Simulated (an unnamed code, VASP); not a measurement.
**Two plane-wave programs on LiSb2**

```
Li Sb
1.0
     2.07975    1.20074    6.87837
    -2.07975    1.20074    6.87837
     0.00000   -2.40149    6.87837
Li Sb
1 2
Cartesian
  0.0000 0.0000 10.3176
  0.0000 0.0000 15.4826
  0.0000 0.0000 5.1525
```

Alike in both runs: task relaxation of cell and atoms; functional PBE; dispersion D3(BJ); k mesh 6 × 6 × 6; occupations gaussian, width 0.1 eV; no spin polarisation.

|  | VASP | unnamed code |
| --- | --- | --- |
| version | VASP 6.6.1 | unnamed code |
| potentials or method | VASP PAW PBE potentials, release 64 (Li_sv, Sb), cutoff 600 eV | scalar-relativistic, plane waves, PAW |
| valence electrons in the cell | 13 | 33 |

The unnamed code gave:

- gap on the k mesh at the Fermi level, each at its own relaxed structure (eV): none
- relaxed volume (Å³/atom): 23.62
- relaxed cell length with the largest relative difference (Å): 6.524

Q: What did VASP give for the same quantities?

A: gap on the k mesh at the Fermi level, each at its own relaxed structure (eV): none; relaxed volume (Å³/atom): 23.50; relaxed cell length with the largest relative difference (Å): 6.497.

A gap of «none» marks a metal or a gap that the smearing closes. VASP's potentials hold 13 valence electrons a cell and the unnamed code's 33, so a difference there can come from the potentials and not from the codes.

Neither program's run includes spin-orbit coupling. Noted on VASP's run: the cutoff is short for stress, so the pressure is rough; the volume moved by over 15 %.

Run times:

|  | VASP | unnamed code |
| --- | --- | --- |
| wall time | not given | 73 s |
| run on | 1 core | 1 thread |
| processor | Intel Xeon Platinum 8375C (Ice Lake) | Arm Neoverse N1 |
| launch command | `mpirun -np 1 vasp_std > vasp.out` | `dft run input.yaml --threads 1 --pin off --max-ram 2048MiB --backend cpu --events-out ev --progress --plain --runs-dir out` |

Each time is that of a single run on a shared host, so it is rough. The unnamed code's time covers its whole relaxation, of 11 steps. The unnamed code was a development build.
